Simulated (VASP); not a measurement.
Write the native input for VASP 6.6.1 that does the following.

* Task: relaxation of cell and atoms
* Functional: PBE
* Potentials or basis: VASP PAW PBE potentials, release 64 (Li_sv, Ta_pv, O)
* Cutoff: 600 eV
* k mesh: 6 × 6 × 6
* Occupations: gaussian, width 0.1 eV
* Spin: no spin polarisation
* Dipole correction: no
* Further INCAR settings: ALGO = Normal; EDIFF = 1e-07; IBRION = 2; EDIFFG = -0.04; NSW = 90; ISIF = 3

The structure of Li3Ta2O lies in POSCAR:

```
Li3Ta2O
1.0
    2.5478056900      1.4709763000      3.3288596400
   -2.5478056900      1.4709763000      3.3288596400
    0.0000000000     -2.9419526000      3.3288596400
Li Ta O
3 2 1
Direct
    0.5000000000      0.5000000000      0.0000000000
    0.0000000000      0.5000000000      0.5000000000
    0.5000000000      0.0000000000      0.5000000000
    0.1807189400      0.1807189400      0.1807189400
    0.8192810600      0.8192810600      0.8192810600
    0.5000000000      0.5000000000      0.5000000000
```

The cell was generated, and may not be a known phase.

One way to write it, as run:

INCAR

```
SYSTEM = Li3Ta2O
PREC = Accurate ; ENCUT = 600
EDIFF = 1E-7 ; ISMEAR = 0
SIGMA = 0.1 ; LREAL = .False.
LASPH = .True. ; NELM = 100
ALGO = Normal ; ISIF = 3
LWAVE = .False. ; LCHARG = .False.
GGA = PE ; IBRION = 2
NSW = 90 ; EDIFFG = -0.04
```

KPOINTS

```
Automatic mesh
0
Gamma
  6 6 6
  0 0 0
```

Potentials or basis: VASP PAW PBE potentials, release 64 (Li_sv, Ta_pv, O).

The run is started by

```console
$ cat potpaw_PBE.64/Li_sv/POTCAR potpaw_PBE.64/Ta_pv/POTCAR potpaw_PBE.64/O/POTCAR > POTCAR
$ mpirun -np 1 vasp_std > vasp.out
```

Results of the run:

```yaml
Relaxed_volume: 12.74 Å³/atom
Relaxed_cell: a = 4.625 Å, b = 4.625 Å, c = 4.625 Å, α = 64.20°, β = 64.20°, γ = 64.20°
Space_group_after_relaxing_to_0.1_Å: R-3m (No. 166)
Energy_gained_by_relaxing: 1143.1 meV/atom
Ionic_steps: 10
Pressure_after_relaxing: 0.2 GPa
Largest_force_after_relaxing: 0.015 eV/Å
Band_gap_on_the_k_mesh: zero (an odd number of electrons rules out a gap without spin polarisation)
```

Caveat: the cutoff is under 1.25 times the usual one of these potentials, so pressure, stress and relaxed cells hold a basis-set (Pulay) error; spin-orbit coupling is left out, which moves the levels of the heavy elements.

It took 3.7 min on 1 thread of Intel(R) Xeon(R) 6975P-C (Granite Rapids) (shared host), peak memory 0.25 GiB.
